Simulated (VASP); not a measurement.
# W (Pm-3n) in VASP: a series of runs, part 2 of 2

VASP 6.6.1. Earlier steps stand in the parts before.

### 3 Single point, PBEsol

This run uses another cell than the first one, of 15.91 Å³/atom.

File INCAR:

```
ALGO = Normal
EDIFF = 1E-6
ENCUT = 500
GGA = PS
GGA_COMPAT = False
ISIF = 2
ISMEAR = 0
LASPH = True
LCHARG = False
LREAL = False
LWAVE = False
NBANDS = 66
NELM = 120
PREC = Accurate
SIGMA = 0.1
```

File KPOINTS:

```
k-points
0
Gamma
  4 4 4
```

File POSCAR:

```
W
1.0
    5.0302385203      0.0000000000      0.0000000000
    0.0000000000      5.0302385203      0.0000000000
    0.0000000000      0.0000000000      5.0302385203
W
8
Direct
    0.0000000000      0.0000000000      0.0000000000
    0.5000000000      0.5000000000      0.5000000000
    0.0000000000      0.5000000000      0.2500000000
    0.0000000000      0.5000000000      0.7500000000
    0.2500000000      0.0000000000      0.5000000000
    0.7500000000      0.0000000000      0.5000000000
    0.5000000000      0.7500000000      0.0000000000
    0.5000000000      0.2500000000      0.0000000000
```

Potentials or basis: VASP PAW PBE potentials, release 64 (W_sv).

The run is started by

```sh
$ cat potpaw_PBE.64/W_sv/POTCAR > POTCAR
$ mpirun -np 1 vasp_std > vasp.out
```

OUTCAR:

```text
EDIFF = 1E-6
   ENCUT = 500
   GGA = PS
   ISIF = 2
   ISMEAR = 0
   LASPH = True
   LREAL = False
   NELM = 120
   PREC = Accurate

 ion  position               nearest neighbor table
   1  0.000  0.000  0.000-   3 2.81   4 2.81   5 2.81   6 2.81   7 2.81   8 2.81   5 2.81   6 2.81
                             3 2.81   4 2.81   7 2.81   8 2.81
   2  0.500  0.500  0.500-   3 2.81   4 2.81   5 2.81   6 2.81   7 2.81   8 2.81   7 2.81   8 2.81
                             5 2.81   6 2.81   3 2.81   4 2.81
   3  0.000  0.500  0.250-   4 2.52   4 2.52   1 2.81   2 2.81   1 2.81   2 2.81   8 3.08   5 3.08
                             6 3.08   5 3.08   6 3.08   7 3.08   7 3.08   8 3.08
   4  0.000  0.500  0.750-   3 2.52   3 2.52   1 2.81   2 2.81   1 2.81   2 2.81   8 3.08   5 3.08
                             6 3.08   5 3.08   6 3.08   7 3.08   7 3.08   8 3.08
   5  0.250  0.000  0.500-   6 2.52   6 2.52   1 2.81   1 2.81   2 2.81   2 2.81   8 3.08   4 3.08
                             7 3.08   8 3.08   3 3.08   3 3.08   4 3.08   7 3.08
   6  0.750  0.000  0.500-   5 2.52   5 2.52   1 2.81   1 2.81   2 2.81   2 2.81   8 3.08   4 3.08
                             7 3.08   8 3.08   3 3.08   3 3.08   4 3.08   7 3.08
   7  0.500  0.750  0.000-   8 2.52   8 2.52   1 2.81   2 2.81   2 2.81   1 2.81   3 3.08   4 3.08
                             5 3.08   6 3.08   5 3.08   6 3.08   3 3.08   4 3.08
   8  0.500  0.250  0.000-   7 2.52   7 2.52   1 2.81   2 2.81   2 2.81   1 2.81   3 3.08   4 3.08
                             5 3.08   6 3.08   5 3.08   6 3.08   3 3.08   4 3.08

  LATTYP: Found a simple cubic cell.
 ALAT       =     5.0302385203

  Lattice vectors:

 A1 = (   5.0302385203,   0.0000000000,   0.0000000000)
 A2 = (   0.0000000000,   5.0302385203,   0.0000000000)
 A3 = (   0.0000000000,   0.0000000000,   5.0302385203)

Analysis of symmetry for initial positions (statically):
=====================================================================
 Subroutine PRICEL returns:
 Original cell was already a primitive cell.

 Routine SETGRP: Setting up the symmetry group for a
 simple cubic supercell.

 Subroutine GETGRP returns: Found 48 space group operations
 (whereof 24 operations were pure point group operations)
 out of a pool of 48 trial point group operations.

The static configuration has the point symmetry T_h .
 The point group associated with its full space group is O_h .

Analysis of symmetry for dynamics (positions and initial velocities):
=====================================================================
 Subroutine PRICEL returns:
 Original cell was already a primitive cell.

 Routine SETGRP: Setting up the symmetry group for a
 simple cubic supercell.

 Subroutine GETGRP returns: Found 48 space group operations
 (whereof 24 operations were pure point group operations)
 out of a pool of 48 trial point group operations.

The dynamic configuration has the point symmetry T_h .
 The point group associated with its full space group is O_h .

 Subroutine INISYM returns: Found 48 space group operations
 (whereof 24 operations are pure point group operations),
 and found     1 'primitive' translations

----------------------------------------------------------------------------------------

                                     Primitive cell

  volume of cell :     127.2816

  direct lattice vectors                    reciprocal lattice vectors
     5.030238520  0.000000000  0.000000000     0.198797730  0.000000000  0.000000000
     0.000000000  5.030238520  0.000000000     0.000000000  0.198797730  0.000000000
     0.000000000  0.000000000  5.030238520     0.000000000  0.000000000  0.198797730

[... 65 lines left out ...]
   dimension x,y,z NGX =    40 NGY =   40 NGZ =   40
   dimension x,y,z NGXF=    80 NGYF=   80 NGZF=   80
   ions per type =               8
   NGX,Y,Z   is equivalent  to a cutoff of  13.22, 13.22, 13.22 a.u.
   NGXF,Y,Z  is equivalent  to a cutoff of  26.44, 26.44, 26.44 a.u.
 SYSTEM =  unknown system
   PREC   = accura    normal or accurate (medium, high low for compatibility)
   ISTART =      0    job   : 0-new  1-cont  2-samecut
   ICHARG =      2    charge: 1-file 2-atom 10-const
   ISPIN  =      1    spin polarized calculation?
   LNONCOLLINEAR =      F non collinear calculations
   LSORBIT =      F    spin-orbit coupling
   LASPH  =      T    aspherical Exc in radial PAW
   ENCUT  =  500.0 eV  36.75 Ry    6.06 a.u.   9.17  9.17  9.17*2*pi/ulx,y,z
   NELM   =    120;   NELMIN=  2; NELMDL= -5     # of ELM steps
   EDIFF  = 0.1E-05   stopping-criterion for ELM
   LREAL  =      F    real-space projection
   EDIFFG = 0.1E-04   stopping-criterion for IOM
   NSW    =      0    number of steps for IOM
   IBRION =     -1    ionic relax: 0-MD 1-quasi-New 2-CG
   NFREE  =      0    steps in history (QN), initial steepest desc. (CG)
   ISIF   =      2    stress and relaxation
   ISYM   =      2    0-nonsym 1-usesym 2-fastsym
   POTIM  = 0.5000    time-step for ionic-motion
   TEBEG  =    0.0;   TEEND  =   0.0 temperature during run
   PSTRESS=    0.0 pullay stress
   NELECT =     112.0000    total number of electrons
   NUPDOWN=      -1.0000    fix difference up-down
   EMIN   =  10.00;   EMAX   =-10.00  energy-range for DOS
   EFERMI =   0.00;   METHOD = LEGACY
   ISMEAR =     0;   SIGMA  =   0.10  broadening in eV -4-tet -1-fermi 0-gaus
   EFERMI_NEDOS =   21; number of points for ismear=-14 and -15
   IALGO  =     38    algorithm
   IMIX   =      4    mixing-type and parameters
     AMIX     =   0.40;   BMIX     =  1.00
     AMIX_MAG =   1.60;   BMIX_MAG =  1.00
  volume/ion in A,a.u.               =      15.91       107.37
  Fermi-wavevector in a.u.,A,eV,Ry     =   1.568769  2.964543 33.484419  2.461035
  Thomas-Fermi vector in A             =   2.670751
   LORBIT       =      0    0 simple, 1 ext, 2 COOP (PROOUT), +10 PAW based schemes
   GGA     = PS    functional components
   LHFCALC =     F    Hartree Fock is set to
   AEXX    =    0.0000 exact exchange contribution
   IVDW    =     0    specifies the selected vdW correction
   LEPSILON=     F    determine dielectric tensor
   LRPA    =     F    only Hartree local field effects (RPA)
 non-spin polarized calculation
 Gauss-broadening in eV      SIGMA  =   0.10
  energy-cutoff  :      500.00
  volume of cell :      127.28
 maximum number of plane-waves:      3239
 NGX is ok and might be reduce to    40

 number of electron     111.9999961 magnetization

 Free energy of the ion-electron system (eV)
  ---------------------------------------------------
  ext. energy  EPLUGINS =         0.00000000
  ---------------------------------------------------
  free energy    TOTEN  =      -109.71236839 eV

  energy without entropy =     -109.70090759  energy(sigma->0) =     -109.70663799

 E-fermi :  11.1352     XC(G=0): -13.7264

 val. band max:       11.1346341868   @ k =   0.2500   0.0000   0.0000
 cond. band min:      11.2612479563   @ k =   0.5000   0.5000   0.0000
 fundamental gap:      0.1266137695
 Fermi energy:        11.1351570127

 k-point     1 :       0.0000    0.0000    0.0000
  band No.  band energies     occupation
      1     -63.0117      2.00000
      2     -62.9627      2.00000
      3     -62.9627      2.00000
      4     -62.8113      2.00000
      5     -62.8113      2.00000
      6     -62.8113      2.00000
[... 679 lines left out ...]
     65      14.0803      0.00000
     66      14.0803      0.00000

------------------------ aborting loop because EDIFF is reached ----------------------------------------

  FORCE on cell =-STRESS in cart. coord.  units (eV):
  Direction    XX          YY          ZZ          XY          YZ          ZX
  --------------------------------------------------------------------------------------
  -------------------------------------------------------------------------------------
  Total        0.6027614      0.6027614      0.6027614      0.0000000      0.0000000      0.0000000
  in kB        7.5873528      7.5873528      7.5873528      0.0000000      0.0000000      0.0000000
  external PRESSURE =       7.5873528 kB  Pullay stress =       0.0000000 kB

 VOLUME and BASIS-vectors are now :
 -----------------------------------------------------------------------------
  energy-cutoff  :      500.00
  volume of cell :      127.28
      direct lattice vectors                 reciprocal lattice vectors
     5.030238520  0.000000000  0.000000000     0.198797730  0.000000000  0.000000000
     0.000000000  5.030238520  0.000000000     0.000000000  0.198797730  0.000000000
     0.000000000  0.000000000  5.030238520     0.000000000  0.000000000  0.198797730

 POSITION                                       TOTAL-FORCE (eV/Angst)
 -----------------------------------------------------------------------------------
      0.00000      0.00000      0.00000        -0.000000     -0.000000     -0.000000
      2.51512      2.51512      2.51512        -0.000000     -0.000000     -0.000000
      0.00000      2.51512      1.25756         0.000000      0.000000     -0.000000
      0.00000      2.51512      3.77268        -0.000000      0.000000      0.000000
      1.25756      0.00000      2.51512         0.000000      0.000000     -0.000000
      3.77268      0.00000      2.51512        -0.000000      0.000000      0.000000
      2.51512      3.77268      0.00000        -0.000000     -0.000000      0.000000
      2.51512      1.25756      0.00000         0.000000      0.000000      0.000000
 -----------------------------------------------------------------------------------
    total drift:                               -0.000000     -0.000000      0.000000

  FREE ENERGIE OF THE ION-ELECTRON SYSTEM (eV)
  ---------------------------------------------------
  free  energy   TOTEN  =      -109.7123683878 eV

  energy  without entropy=     -109.7009075905  energy(sigma->0) =     -109.70663799
```

Wall time 97 s (1 thread of Intel Xeon (Emerald Rapids), shared host); peak memory 0.26 GiB.

Results:

```yaml
Free_energy: -109.7124 eV
Pressure: 0.8 GPa
Band_gap_on_the_k_mesh: zero (bands 56 and 57 overlap by 0.90 eV)
```

Caveat: the PAW data sets were made with another functional, which shifts forces and pressure a little; spin-orbit coupling is left out, which moves the levels of the heavy elements.

### 4 Relaxation of cell and atoms, PBEsol

File INCAR:

```
SYSTEM = W
PREC = Accurate
ENCUT = 500
EDIFF = 1E-7
ISMEAR = 0
SIGMA = 0.1
LREAL = .FALSE.
LASPH = .TRUE.
NELM = 120
ALGO = Normal
ISIF = 3
LWAVE = .FALSE.
LCHARG = .FALSE.
GGA = PS
IBRION = 2
NSW = 100
EDIFFG = -0.05
GGA_COMPAT = .FALSE.
NELMIN = 4
```

File KPOINTS:

```
regular mesh
0
G
  4 4 4
  0 0 0
```

Edit POSCAR of step 3 so:

```diff
@@ -2,5 +2,5 @@
 1.0
-    5.0302385203      0.0000000000      0.0000000000
-    0.0000000000      5.0302385203      0.0000000000
-    0.0000000000      0.0000000000      5.0302385203
+    5.0830000000      0.0000000000      0.0000000000
+    0.0000000000      5.0830000000      0.0000000000
+    0.0000000000      0.0000000000      5.0830000000
 W
```

Potentials or basis: VASP PAW PBE potentials, release 64 (W_sv).

The run is started by

```sh
$ cat potpaw_PBE.64/W_sv/POTCAR > POTCAR
$ mpirun -np 1 vasp_std > vasp.out
```

OUTCAR:

```text
SYSTEM = W
   PREC = Accurate
   ENCUT = 500
   EDIFF = 1E-7
   ISMEAR = 0
   LREAL = .FALSE.
   LASPH = .TRUE.
   NELM = 120
   ISIF = 3
   GGA = PS
   IBRION = 2
   NSW = 100
   EDIFFG = -0.05
   NELMIN = 4

 ion  position               nearest neighbor table
   1  0.000  0.000  0.000-   3 2.84   4 2.84   5 2.84   6 2.84   7 2.84   8 2.84   5 2.84   6 2.84
                             3 2.84   4 2.84   7 2.84   8 2.84
   2  0.500  0.500  0.500-   3 2.84   4 2.84   5 2.84   6 2.84   7 2.84   8 2.84   7 2.84   8 2.84
                             5 2.84   6 2.84   3 2.84   4 2.84
   3  0.000  0.500  0.250-   4 2.54   4 2.54   1 2.84   2 2.84   1 2.84   2 2.84   8 3.11   5 3.11
                             6 3.11   5 3.11   6 3.11   7 3.11   7 3.11   8 3.11
   4  0.000  0.500  0.750-   3 2.54   3 2.54   1 2.84   2 2.84   1 2.84   2 2.84   8 3.11   5 3.11
                             6 3.11   5 3.11   6 3.11   7 3.11   7 3.11   8 3.11
   5  0.250  0.000  0.500-   6 2.54   6 2.54   1 2.84   1 2.84   2 2.84   2 2.84   8 3.11   4 3.11
                             7 3.11   8 3.11   3 3.11   3 3.11   4 3.11   7 3.11
[... 200 lines left out ...]
  in kB      -87.2305440    -87.2305440    -87.2305440     -0.0000000      0.0000000      0.0000000
  external PRESSURE =     -87.2305440 kB  Pullay stress =       0.0000000 kB
[... 71 lines left out ...]
--------------------------------------- Ionic step        3  -------------------------------------------

 number of electron     111.9999961 magnetization

 Free energy of the ion-electron system (eV)
  ---------------------------------------------------
  ext. energy  EPLUGINS =         0.00000000
  ---------------------------------------------------
  free energy    TOTEN  =      -109.71545258 eV

  energy without entropy =     -109.70368942  energy(sigma->0) =     -109.70957100

 E-fermi :  11.0832     XC(G=0): -13.7054

 val. band max:       11.0828747229   @ k =   0.2500   0.0000   0.0000
 cond. band min:      11.2068432887   @ k =   0.5000   0.5000   0.0000
 fundamental gap:      0.1239685658
 Fermi energy:        11.0832164542

 k-point     1 :       0.0000    0.0000    0.0000
  band No.  band energies     occupation
      1     -63.0692      2.00000
      2     -63.0212      2.00000
      3     -63.0212      2.00000
      4     -62.8720      2.00000
      5     -62.8720      2.00000
      6     -62.8720      2.00000
[... 724 lines left out ...]
  FREE ENERGIE OF THE ION-ELECTRON SYSTEM (eV)
  ---------------------------------------------------
  free  energy   TOTEN  =      -109.7154525818 eV

  energy  without entropy=     -109.7036894163  energy(sigma->0) =     -109.70957100

 reached required accuracy - stopping structural energy minimisation
```

OSZICAR:

```text
N       E                     dE             d eps       ncg     rms          rms(c)
DAV:   1     0.156683800029E+04    0.15668E+04   -0.61711E+04  1348   0.192E+03
DAV:   2     0.290512351776E+01   -0.15639E+04   -0.15256E+04  1340   0.635E+02
DAV:   3    -0.110770702313E+03   -0.11368E+03   -0.10567E+03  1562   0.153E+02
[... 34 lines left out ...]
DAV:   7    -0.109715476467E+03   -0.14421E-03   -0.18170E-03  1532   0.244E-01    0.163E-01
DAV:   8    -0.109715450075E+03    0.26392E-04   -0.11873E-04  1556   0.642E-02    0.265E-02
DAV:   9    -0.109715451715E+03   -0.16398E-05   -0.64741E-06  1559   0.149E-02    0.291E-03
DAV:  10    -0.109715452636E+03   -0.92067E-06   -0.53387E-07  1224   0.415E-03    0.346E-04
DAV:  11    -0.109715452582E+03    0.53884E-07   -0.18914E-08   764   0.889E-04
   3 F= -.10971545E+03 E0= -.10970957E+03  d E =-.104409E+00
```

Run time: 6 min. Hardware: 1 thread of Intel Xeon (Emerald Rapids), shared host; peak memory 0.27 GiB.

What came out:

```yaml
Free_energy: -109.7155 eV
Relaxed_volume: 15.97 Å³/atom
Relaxed_cell: a = 5.036 Å, b = 5.036 Å, c = 5.036 Å, α = 90.00°, β = 90.00°, γ = 90.00°
Space_group_after_relaxing_to_0.1_Å: Pm-3n (No. 223)
Energy_gained_by_relaxing: 13.1 meV/atom
Ionic_steps: 3
Pressure_after_relaxing: -0.4 GPa
Band_gap_on_the_k_mesh: zero (bands 56 and 57 overlap by 0.88 eV)
```

Step by step:
```csv
step,energy change (eV),largest force (eV/Å),pressure (GPa),volume (Å³)
1,0.0000,0.0000,-8.72,131.33
2,1.3709,0.0000,41.34,115.06
3,-0.1044,0.0000,-0.43,127.75
```

Final structure:
```yaml
crystal:
  lattice:
    - [5.03646, 0.00000, 0.00000]
    - [0.00000, 5.03646, 0.00000]
    - [0.00000, 0.00000, 5.03646]
  atoms:
    - { symbol: W, position: [0.00000, 0.00000, 0.00000] }
    - { symbol: W, position: [0.50000, 0.50000, 0.50000] }
    - { symbol: W, position: [0.00000, 0.50000, 0.25000] }
    - { symbol: W, position: [0.00000, 0.50000, 0.75000] }
    - { symbol: W, position: [0.25000, 0.00000, 0.50000] }
    - { symbol: W, position: [0.75000, 0.00000, 0.50000] }
    - { symbol: W, position: [0.50000, 0.75000, 0.00000] }
    - { symbol: W, position: [0.50000, 0.25000, 0.00000] }
```

Levels at points of the mesh, in eV from the Fermi level:
| k point | band 53 | band 54 | band 55 | band 56 | band 57 | band 58 | band 59 | band 60 |
| --- | --- | --- | --- | --- | --- | --- | --- | --- |
| (0.00, 0.00, 0.00) | -1.65 | -1.65 | -0.61 | -0.61 | -0.61 | 1.50 | 1.50 | 1.50 |
| (0.50, 0.00, 0.00) | -1.27 | -1.27 | -1.09 | -1.09 | 0.41 | 0.41 | 0.65 | 0.65 |
| (0.50, 0.50, 0.00) | -1.41 | -1.11 | -1.11 | 0.12 | 0.12 | 0.14 | 0.41 | 0.89 |
| (0.50, 0.50, 0.50) | -1.54 | -1.54 | -1.54 | -1.54 | 1.20 | 1.20 | 1.20 | 1.20 |

Caveat: the PAW data sets were made with another functional, which shifts forces and pressure a little; spin-orbit coupling is left out, which moves the levels of the heavy elements.

### 5 Overview

| task | cell | gap on the mesh (eV) | pressure (GPa) |
| --- | --- | --- | --- |
| single point | a = 5.083 Å, 8 atoms | none | -8.7 |
| single point | a = 5.030 Å, 8 atoms | none | 0.8 |
| relaxation of cell and atoms | relaxed from a = 5.083 Å, 8 atoms | none | -0.4 |

Alike in all rows: level PBEsol; potentials or basis VASP PAW PBE potentials, release 64 (W_sv); no spin polarisation; k mesh 4 × 4 × 4; cutoff (eV) 500; smearing gaussian 0.1 eV.

Caveats: the PAW data sets were made with another functional, which shifts forces and pressure a little; spin-orbit coupling is left out, which moves the levels of the heavy elements; the cell stands under tension (at least some runs).

Total energies depend on the potentials used, so only differences within one code and one set of settings carry meaning.

The gap in the log of VASP goes by the Fermi energy; the results here count the filled bands.